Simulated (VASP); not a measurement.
# NiO2 (Cmcm) in VASP: a series of runs, part 2 of 2

VASP 6.6.1.

## 5. Single point, PBEsol (strain +0.0150 x Voigt [0, 1, 0, 0, 0, 0])

File INCAR:

```
SYSTEM = NiO2
  PREC = Accurate
  ENCUT = 700
  EDIFF = 1E-6
  ISMEAR = 0
  SIGMA = 0.05
  LREAL = .FALSE.
  LASPH = .TRUE.
  NELM = 120
  ALGO = Normal
  ISIF = 2
  LWAVE = .FALSE.
  LCHARG = .FALSE.
  GGA = PS
  NBANDS = 39
  GGA_COMPAT = .FALSE.
```

File KPOINTS:

```
regular mesh
0
G
  12 12 4
  0 0 0
```

File POSCAR:

```
NiO2
1.0
    2.7833395248      0.0000000000      0.0000000000
   -1.3916697624      2.4465993769      0.0000000000
    0.0000000000      0.0000000000     10.8430490062
Ni O
2 4
Direct
    0.0000000000      0.0000000000      0.0000000000
    0.0000000000      0.0000000000      0.5000000000
    0.6666666667      0.3333333333      0.0860929541
    0.6666666667      0.3333333333      0.4139070459
    0.3333333333      0.6666666667      0.9139070459
    0.3333333333      0.6666666667      0.5860929541
```

Potentials or basis: VASP PAW PBE potentials, release 64 (Ni_sv_GW, O).

On the command line:

```
cat potpaw_PBE.64/Ni_sv_GW/POTCAR potpaw_PBE.64/O/POTCAR > POTCAR
mpirun -np 1 vasp_std > vasp.out
```

OUTCAR:

```text
SYSTEM = NiO2
   PREC = Accurate
   ENCUT = 700
   EDIFF = 1E-6
   ISMEAR = 0
   LREAL = .FALSE.
   LASPH = .TRUE.
   NELM = 120
   ISIF = 2
   GGA = PS

 ion  position               nearest neighbor table
   1  0.000  0.000  0.000-   3 1.86   5 1.86   3 1.86   5 1.86   3 1.88   5 1.88
   2  0.000  0.000  0.500-   4 1.86   6 1.86   4 1.86   6 1.86   4 1.88   6 1.88
   3  0.667  0.333  0.086-   1 1.86   1 1.86   1 1.88
   4  0.667  0.333  0.414-   2 1.86   2 1.86   2 1.88
   5  0.333  0.667  0.914-   1 1.86   1 1.86   1 1.88
   6  0.333  0.667  0.586-   2 1.86   2 1.86   2 1.88

  LATTYP: Found a base centered orthorhombic cell.
 ALAT       =     2.7833395248
 B/A-ratio  =     1.7580315697
 C/A-ratio  =     3.8956975639

  Lattice vectors:

 A1 = (   1.3916697624,  -2.4465993769,   0.0000000000)
 A2 = (   1.3916697624,   2.4465993769,   0.0000000000)
 A3 = (   0.0000000000,   0.0000000000,  10.8430490062)

Analysis of symmetry for initial positions (statically):
=====================================================================
 Subroutine PRICEL returns:
 Original cell was already a primitive cell.

 Routine SETGRP: Setting up the symmetry group for a
 base centered orthorhombic supercell.

 Subroutine GETGRP returns: Found  8 space group operations
 (whereof  4 operations were pure point group operations)
 out of a pool of  8 trial point group operations.

The static configuration has the point symmetry C_2h.
 The point group associated with its full space group is D_2h.

Analysis of symmetry for dynamics (positions and initial velocities):
=====================================================================
 Subroutine PRICEL returns:
 Original cell was already a primitive cell.

 Routine SETGRP: Setting up the symmetry group for a
[... 133 lines left out ...]
   IMIX   =      4    mixing-type and parameters
     AMIX     =   0.40;   BMIX     =  1.00
     AMIX_MAG =   1.60;   BMIX_MAG =  1.00
  volume/ion in A,a.u.               =      12.31        83.05
  Fermi-wavevector in a.u.,A,eV,Ry     =   1.527678  2.886892 31.753268  2.333799
  Thomas-Fermi vector in A             =   2.635541
   LORBIT       =      0    0 simple, 1 ext, 2 COOP (PROOUT), +10 PAW based schemes
   GGA     = PS    functional components
   LHFCALC =     F    Hartree Fock is set to
   AEXX    =    0.0000 exact exchange contribution
   IVDW    =     0    specifies the selected vdW correction
   LEPSILON=     F    determine dielectric tensor
   LRPA    =     F    only Hartree local field effects (RPA)
 non-spin polarized calculation
 Gauss-broadening in eV      SIGMA  =   0.05
  energy-cutoff  :      700.00
  volume of cell :       73.84
 maximum number of plane-waves:      3154
   NGX = 13   NGY = 13   NGZ = 47

 number of electron      60.0000031 magnetization

 Free energy of the ion-electron system (eV)
  ---------------------------------------------------
  ext. energy  EPLUGINS =         0.00000000
  ---------------------------------------------------
  free energy    TOTEN  =       -39.55528449 eV

  energy without entropy =      -39.55528449  energy(sigma->0) =      -39.55528449

 E-fermi :   0.8305     XC(G=0):  -9.8851

 val. band max:        0.5469333566   @ k =  -0.1667   0.0833   0.0000
 cond. band min:       1.6287030733   @ k =   0.0000   0.2500   0.0000
 fundamental gap:      1.0817697168
 Fermi energy:         0.8304992866

 k-point     1 :       0.0000    0.0000    0.0000
  band No.  band energies     occupation
      1    -103.2974      2.00000
      2    -103.2973      2.00000
      3     -63.8809      2.00000
      4     -63.8807      2.00000
      5     -63.8785      2.00000
      6     -63.8785      2.00000
[... 997 lines left out ...]
     38      14.0760      0.00000
     39      14.4195      0.00000

 [... further k-points ...]

------------------------ aborting loop because EDIFF is reached ----------------------------------------

  FORCE on cell =-STRESS in cart. coord.  units (eV):
  Direction    XX          YY          ZZ          XY          YZ          ZX
  --------------------------------------------------------------------------------------
  -------------------------------------------------------------------------------------
  Total       -0.7168300     -2.3313978     -0.8194309      0.0000000      0.0000000      0.0000000
  in kB      -15.5541510    -50.5878818    -17.7804371      0.0000000      0.0000000      0.0000000
  external PRESSURE =     -27.9741567 kB  Pullay stress =       0.0000000 kB

 VOLUME and BASIS-vectors are now :
 -----------------------------------------------------------------------------
  energy-cutoff  :      700.00
  volume of cell :       73.84
      direct lattice vectors                 reciprocal lattice vectors
     2.783339525  0.000000000  0.000000000     0.359280638  0.204365294  0.000000000
    -1.391669762  2.446599377  0.000000000     0.000000000  0.408730587  0.000000000
     0.000000000  0.000000000 10.843049006     0.000000000  0.000000000  0.092224982

 POSITION                                       TOTAL-FORCE (eV/Angst)
 -----------------------------------------------------------------------------------
      0.00000      0.00000      0.00000         0.000000     -0.000000      0.000000
      0.00000      0.00000      5.42152         0.000000     -0.000000      0.000000
      1.39167      0.81553      0.93351        -0.000000      0.066844     -0.139513
      1.39167      0.81553      4.48801        -0.000000      0.066844      0.139513
     -0.00000      1.63107      9.90954         0.000000     -0.066844      0.139513
     -0.00000      1.63107      6.35503         0.000000     -0.066844     -0.139513
 -----------------------------------------------------------------------------------
    total drift:                               -0.000000      0.000000      0.000000

  FREE ENERGIE OF THE ION-ELECTRON SYSTEM (eV)
  ---------------------------------------------------
  free  energy   TOTEN  =       -39.5552844861 eV

  energy  without entropy=      -39.5552844861  energy(sigma->0) =      -39.55528449
```

Wall time 18 min (1 thread of Intel Xeon Platinum 8259CL at 2.50GHz (Skylake/Cascade Lake), shared host); peak memory 0.61 GiB.

Results:

| Quantity | Value |
| --- | --- |
| Free energy | -39.5553 eV |
| Pressure | -2.8 GPa |
| Largest force | 0.155 eV/Å |
| Band gap on the k mesh | 1.08 eV (least direct gap 1.35 eV) |

Forces on the atoms (eV/Å):
```
Ni   0.000  0.000  0.000
Ni   0.000  0.000  0.000
O    0.000  0.067 -0.140
O    0.000  0.067  0.140
O    0.000 -0.067  0.140
O    0.000 -0.067 -0.140
```

Stress tensor (GPa, compression positive):
```
-1.56  0.00  0.00
 0.00 -5.06  0.00
 0.00  0.00 -1.78
```

Caveat: the cell differs from its parent crystal (strain +0.0150 x Voigt [0, 1, 0, 0, 0, 0]); the PAW data sets were made with another functional, which shifts forces and pressure a little; the run has no spin polarisation. A k mesh can miss the band edges.

## 6. Overview

| cell | gap on the mesh (eV) | pressure (GPa) | largest force (eV/Å) |
| --- | --- | --- | --- |
| a = 2.783, b = 2.742, c = 10.843 Å, angles 90.0, 90.0, 120.5°, 6 atoms | 1.17 | 3.8 | 0.34 |
| a = 2.783, b = 2.762, c = 10.843 Å, angles 90.0, 90.0, 120.2°, 6 atoms | 1.16 | 2.1 | 0.18 |
| a = 2.783, b = 2.825, c = 10.843 Å, angles 90.0, 90.0, 119.5°, 6 atoms | 1.06 | -3.7 | 0.21 |
| a = 2.783, b = 2.815, c = 10.843 Å, angles 90.0, 90.0, 119.6°, 6 atoms | 1.08 | -2.8 | 0.15 |

Alike in all rows: task single point; level PBEsol; potentials or basis VASP PAW PBE potentials, release 64 (Ni_sv_GW, O); no spin polarisation; k mesh 12 × 12 × 4; cutoff (eV) 700; smearing gaussian 0.05 eV.

Caveats: the PAW data sets were made with another functional, which shifts forces and pressure a little; the run has no spin polarisation; the stress differs along the axes, from 1 to 8 GPa (at least some runs); the cell stands under tension (at least some runs).

Absolute energies hang on the potentials; compare differences alone.
